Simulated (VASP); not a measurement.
# NaH (Fm-3m) in VASP: further runs

Aim: see how the results for NaH move with the level of theory and the settings. Levels: PBE, r2SCAN. Tasks: single point.

Everything below comes from runs of VASP 6.6.1. Logs are shortened: lines on timing, memory, paths and dates and some standing lists are left out, and cuts for length are marked.

## Step 1: The cell of the first run

The structure is cubic, space group Fm-3m (No. 225). Conventional cell: a = 4.795 Å, b = 4.795 Å, c = 4.795 Å, α = 90.00°, β = 90.00°, γ = 90.00°. Na (site symmetry m-3m) has 6 H at 2.40 Å within 3.2 Å. Within 3.2 Å of H (site symmetry m-3m) lie 6 Na at 2.40 Å.

## Step 2: Single point, PBE

Input file INCAR:

```
ALGO = Normal
EDIFF = 1E-6
ENCUT = 500
GGA = PE
GGA_COMPAT = F
ISIF = 2
ISMEAR = 0
LASPH = T
LCHARG = T
LELF = T
LREAL = F
LVHAR = T
LWAVE = F
NBANDS = 11
NELM = 120
PREC = Accurate
SIGMA = 0.01
```

Input file KPOINTS:

```
k-points
0
Gamma
  8 8 8
```

Input file POSCAR:

```
NaH
1.0
    0.0000000000      2.3975116371      2.3975116371
    2.3975116371      0.0000000000      2.3975116371
    2.3975116371      2.3975116371      0.0000000000
Na H
1 1
Direct
    0.0000000000      0.0000000000      0.0000000000
    0.5000000000      0.5000000000      0.5000000000
```

Potentials or basis: VASP PAW PBE potentials, release 64 (Na_pv, H).

Command:

```console
> cat potpaw_PBE.64/Na_pv/POTCAR potpaw_PBE.64/H/POTCAR > POTCAR
> mpirun -np 1 vasp_std > vasp.out
```

OUTCAR:

```text
EDIFF = 1E-6
   ENCUT = 500
   GGA = PE
   ISIF = 2
   ISMEAR = 0
   LASPH = T
   LREAL = F
   NELM = 120
   PREC = Accurate

 ion  position               nearest neighbor table
   1  0.000  0.000  0.000-
   2  0.500  0.500  0.500-

  LATTYP: Found a face centered cubic cell.
 ALAT       =     4.7950232742

  Lattice vectors:

 A1 = (   0.0000000000,   2.3975116371,   2.3975116371)
 A2 = (   2.3975116371,   0.0000000000,   2.3975116371)
 A3 = (   2.3975116371,   2.3975116371,   0.0000000000)

Analysis of symmetry for initial positions (statically):
=====================================================================
 Subroutine PRICEL returns:
 Original cell was already a primitive cell.

 Routine SETGRP: Setting up the symmetry group for a
 face centered cubic supercell.

 Subroutine GETGRP returns: Found 48 space group operations
 (whereof 48 operations were pure point group operations)
 out of a pool of 48 trial point group operations.

The static configuration has the point symmetry O_h .

Analysis of symmetry for dynamics (positions and initial velocities):
=====================================================================
 Subroutine PRICEL returns:
 Original cell was already a primitive cell.

 Routine SETGRP: Setting up the symmetry group for a
 face centered cubic supercell.

 Subroutine GETGRP returns: Found 48 space group operations
 (whereof 48 operations were pure point group operations)
 out of a pool of 48 trial point group operations.

The dynamic configuration has the point symmetry O_h .

 Subroutine INISYM returns: Found 48 space group operations
 (whereof 48 operations are pure point group operations),
 and found     1 'primitive' translations

----------------------------------------------------------------------------------------

                                     Primitive cell

  volume of cell :      27.5621

  direct lattice vectors                    reciprocal lattice vectors
     0.000000000  2.397511637  2.397511637    -0.208549561  0.208549561  0.208549561
     2.397511637  0.000000000  2.397511637     0.208549561 -0.208549561  0.208549561
     2.397511637  2.397511637  0.000000000     0.208549561  0.208549561 -0.208549561

  length of vectors
     3.390593473  3.390593473  3.390593473     0.361218436  0.361218436  0.361218436

  position of ions in fractional coordinates (direct lattice)
     0.000000000  0.000000000  0.000000000
     0.500000000  0.500000000  0.500000000

  ion indices of the primitive-cell ions
   primitive index   ion index
                 1           1
                 2           2

----------------------------------------------------------------------------------------

 KPOINTS: k-points

Automatic generation of k-mesh.
 Grid dimensions read from file:
 generate k-points for:    8    8    8

 Generating k-lattice:

  Cartesian coordinates                     Fractional coordinates (reciprocal lattice)
    -0.026068695  0.026068695  0.026068695     0.125000000  0.000000000  0.000000000
     0.026068695 -0.026068695  0.026068695     0.000000000  0.125000000  0.000000000
     0.026068695  0.026068695 -0.026068695     0.000000000  0.000000000  0.125000000

  Length of vectors
     0.045152304  0.045152304  0.045152304

  Shift w.r.t. Gamma in fractional coordinates (k-lattice)
     0.000000000  0.000000000  0.000000000

 Subroutine IBZKPT returns following result:
 ===========================================

 Found     29 irreducible k-points:

 Following reciprocal coordinates:
            Coordinates               Weight
  0.000000  0.000000  0.000000      1.000000
  0.125000  0.000000  0.000000      8.000000
  0.250000  0.000000  0.000000      8.000000
  0.375000  0.000000  0.000000      8.000000
  0.500000  0.000000  0.000000      4.000000
  0.125000  0.125000  0.000000      6.000000
[... 16 lines left out ...]
  0.500000  0.250000  0.125000     48.000000
 -0.375000  0.250000  0.125000     24.000000
 [... further k-points ...]
   k-points           NKPTS =     29   k-points in BZ     NKDIM =     29   number of bands    NBANDS=     11
   number of dos      NEDOS =    301   number of ions     NIONS =      2
   total plane-waves  NPLWV =  21952
   dimension x,y,z NGX =    28 NGY =   28 NGZ =   28
   dimension x,y,z NGXF=    56 NGYF=   56 NGZF=   56
   ions per type =               1   1
   NGX,Y,Z   is equivalent  to a cutoff of  13.73, 13.73, 13.73 a.u.
   NGXF,Y,Z  is equivalent  to a cutoff of  27.46, 27.46, 27.46 a.u.
 SYSTEM =  unknown system
   PREC   = accura    normal or accurate (medium, high low for compatibility)
   ISTART =      0    job   : 0-new  1-cont  2-samecut
   ICHARG =      2    charge: 1-file 2-atom 10-const
   ISPIN  =      1    spin polarized calculation?
   LNONCOLLINEAR =      F non collinear calculations
   LSORBIT =      F    spin-orbit coupling
   LASPH  =      T    aspherical Exc in radial PAW
   ENCUT  =  500.0 eV  36.75 Ry    6.06 a.u.   6.18  6.18  6.18*2*pi/ulx,y,z
   NELM   =    120;   NELMIN=  2; NELMDL= -5     # of ELM steps
   EDIFF  = 0.1E-05   stopping-criterion for ELM
   LREAL  =      F    real-space projection
   EDIFFG = 0.1E-04   stopping-criterion for IOM
   NSW    =      0    number of steps for IOM
   IBRION =     -1    ionic relax: 0-MD 1-quasi-New 2-CG
   NFREE  =      0    steps in history (QN), initial steepest desc. (CG)
   ISIF   =      2    stress and relaxation
   ISYM   =      2    0-nonsym 1-usesym 2-fastsym
   POTIM  = 0.5000    time-step for ionic-motion
   TEBEG  =    0.0;   TEEND  =   0.0 temperature during run
   PSTRESS=    0.0 pullay stress
   NELECT =       8.0000    total number of electrons
   NUPDOWN=      -1.0000    fix difference up-down
   EMIN   =  10.00;   EMAX   =-10.00  energy-range for DOS
   EFERMI =   0.00;   METHOD = LEGACY
   ISMEAR =     0;   SIGMA  =   0.01  broadening in eV -4-tet -1-fermi 0-gaus
   EFERMI_NEDOS =   21; number of points for ismear=-14 and -15
   IALGO  =     38    algorithm
   IMIX   =      4    mixing-type and parameters
     AMIX     =   0.40;   BMIX     =  1.00
     AMIX_MAG =   1.60;   BMIX_MAG =  1.00
  volume/ion in A,a.u.               =      13.78        93.00
  Fermi-wavevector in a.u.,A,eV,Ry     =   1.083929  2.048328 15.985508  1.174902
  Thomas-Fermi vector in A             =   2.220007
   LORBIT       =      0    0 simple, 1 ext, 2 COOP (PROOUT), +10 PAW based schemes
   GGA     = PE    functional components
   LHFCALC =     F    Hartree Fock is set to
   AEXX    =    0.0000 exact exchange contribution
   IVDW    =     0    specifies the selected vdW correction
   LEPSILON=     F    determine dielectric tensor
   LRPA    =     F    only Hartree local field effects (RPA)
 non-spin polarized calculation
 Gauss-broadening in eV      SIGMA  =   0.01
  energy-cutoff  :      500.00
  volume of cell :       27.56
 maximum number of plane-waves:       725
 NGX is ok and might be reduce to    28
   NGX = 13   NGY = 13   NGZ = 13

 number of electron       7.9999992 magnetization

 Free energy of the ion-electron system (eV)
  ---------------------------------------------------
  ext. energy  EPLUGINS =         0.00000000
  ---------------------------------------------------
  free energy    TOTEN  =        -5.08618782 eV

  energy without entropy =       -5.08618782  energy(sigma->0) =       -5.08618782

 E-fermi :  -0.8893     XC(G=0):  -7.8488

 val. band max:       -1.0384575967   @ k =  -0.2500   0.5000   0.2500
 cond. band min:       2.7607253260   @ k =   0.5000   0.0000   0.0000
 fundamental gap:      3.7991829227
 Fermi energy:        -0.8892653485

 k-point     1 :       0.0000    0.0000    0.0000
  band No.  band energies     occupation
      1     -23.1001      2.00000
      2     -23.1001      2.00000
      3     -23.1001      2.00000
      4      -4.7225      2.00000
      5       9.5866      0.00000
      6      14.7381      0.00000
      7      14.7381      0.00000
      8      14.7381      0.00000
      9      15.6542      0.00000
     10      15.6542      0.00000
     11      15.6542      0.00000

 k-point     2 :       0.1250    0.0000    0.0000
  band No.  band energies     occupation
      1     -23.1152      2.00000
      2     -23.1019      2.00000
      3     -23.1019      2.00000
      4      -4.4488      2.00000
      5       8.6752      0.00000
      6      12.1109      0.00000
      7      13.9310      0.00000
      8      13.9310      0.00000
      9      16.6286      0.00000
     10      16.6286      0.00000
     11      16.7928      0.00000

 k-point     3 :       0.2500    0.0000    0.0000
  band No.  band energies     occupation
      1     -23.1512      2.00000
      2     -23.1062      2.00000
      3     -23.1062      2.00000
      4      -3.6717      2.00000
      5       6.2956      0.00000
      6      10.6479      0.00000
      7      13.1303      0.00000
      8      13.1303      0.00000
      9      16.6241      0.00000
     10      16.6241      0.00000
     11      18.0311      0.00000

 k-point     4 :       0.3750    0.0000    0.0000
  band No.  band energies     occupation
      1     -23.1868      2.00000
      2     -23.1104      2.00000
      3     -23.1104      2.00000
      4      -2.5830      2.00000
      5       3.8993      0.00000
      6      10.0681      0.00000
      7      12.6498      0.00000
      8      12.6498      0.00000
      9      15.8755      0.00000
     10      15.8755      0.00000
     11      18.3083      0.00000

 k-point     5 :       0.5000    0.0000    0.0000
  band No.  band energies     occupation
      1     -23.2014      2.00000
      2     -23.1122      2.00000
      3     -23.1122      2.00000
      4      -1.9060      2.00000
      5       2.7607      0.00000
      6       9.9047      0.00000
      7      12.4906      0.00000
      8      12.4906      0.00000
      9      15.5864      0.00000
     10      15.5864      0.00000
     11      18.1630      0.00000
[... 211 lines left out ...]
 k-point    21 :       0.5000    0.5000    0.0000
  band No.  band energies     occupation
      1     -23.1904      2.00000
      2     -23.1343      2.00000
      3     -23.1343      2.00000
      4      -1.2204      2.00000
      5       3.6452      0.00000
      6       9.0814      0.00000
      7       9.7798      0.00000
      8       9.7798      0.00000
      9      10.9712      0.00000
     10      23.0724      0.00000
     11      24.8592      0.00000

 k-point    22 :       0.3750    0.2500    0.1250
  band No.  band energies     occupation
      1     -23.1594      2.00000
      2     -23.1238      2.00000
      3     -23.1119      2.00000
      4      -3.0463      2.00000
      5       5.9308      0.00000
      6       8.2959      0.00000
      7      11.3739      0.00000
      8      14.2502      0.00000
      9      14.6231      0.00000
     10      17.2305      0.00000
     11      19.8906      0.00000

 k-point    23 :       0.5000    0.2500    0.1250
  band No.  band energies     occupation
      1     -23.1780      2.00000
      2     -23.1341      2.00000
      3     -23.1173      2.00000
      4      -2.0860      2.00000
      5       4.4207      0.00000
      6       7.1318      0.00000
      7      10.4931      0.00000
      8      14.1711      0.00000
      9      15.4658      0.00000
     10      17.5070      0.00000
     11      19.6848      0.00000

 k-point    24 :      -0.3750    0.2500    0.1250
  band No.  band energies     occupation
      1     -23.1859      2.00000
      2     -23.1373      2.00000
      3     -23.1204      2.00000
      4      -1.5280      2.00000
      5       3.5560      0.00000
      6       6.8718      0.00000
      7      10.1329      0.00000
      8      14.1097      0.00000
      9      15.3284      0.00000
     10      18.5980      0.00000
     11      20.7303      0.00000

 [... further k-points ...]

------------------------ aborting loop because EDIFF is reached ----------------------------------------

  FORCE on cell =-STRESS in cart. coord.  units (eV):
  Direction    XX          YY          ZZ          XY          YZ          ZX
  --------------------------------------------------------------------------------------
  -------------------------------------------------------------------------------------
  Total        0.0844558      0.0844558      0.0844558      0.0000000     -0.0000000      0.0000000
  in kB        4.9093945      4.9093945      4.9093945      0.0000000     -0.0000000      0.0000000
  external PRESSURE =       4.9093945 kB  Pullay stress =       0.0000000 kB

 VOLUME and BASIS-vectors are now :
 -----------------------------------------------------------------------------
  energy-cutoff  :      500.00
  volume of cell :       27.56
      direct lattice vectors                 reciprocal lattice vectors
     0.000000000  2.397511637  2.397511637    -0.208549561  0.208549561  0.208549561
     2.397511637  0.000000000  2.397511637     0.208549561 -0.208549561  0.208549561
     2.397511637  2.397511637  0.000000000     0.208549561  0.208549561 -0.208549561

 POSITION                                       TOTAL-FORCE (eV/Angst)
 -----------------------------------------------------------------------------------
      0.00000      0.00000      0.00000         0.000000     -0.000000      0.000000
      2.39751      2.39751      2.39751        -0.000000      0.000000     -0.000000
 -----------------------------------------------------------------------------------
    total drift:                               -0.000000     -0.000000     -0.000000

  FREE ENERGIE OF THE ION-ELECTRON SYSTEM (eV)
  ---------------------------------------------------
  free  energy   TOTEN  =        -5.0861878238 eV

  energy  without entropy=       -5.0861878238  energy(sigma->0) =       -5.08618782
```

Wall time 9.6 s (1 thread of Intel Xeon Platinum 8259CL at 2.50GHz (Skylake/Cascade Lake), shared host); peak memory 0.14 GiB.

What came out:

- Free energy: -5.0862 eV
- Pressure: 0.5 GPa
- Band gap on the k mesh: 3.80 eV (least direct gap 4.67 eV)

A k mesh can miss the band edges.

(Part 1 of 2 ends here.)
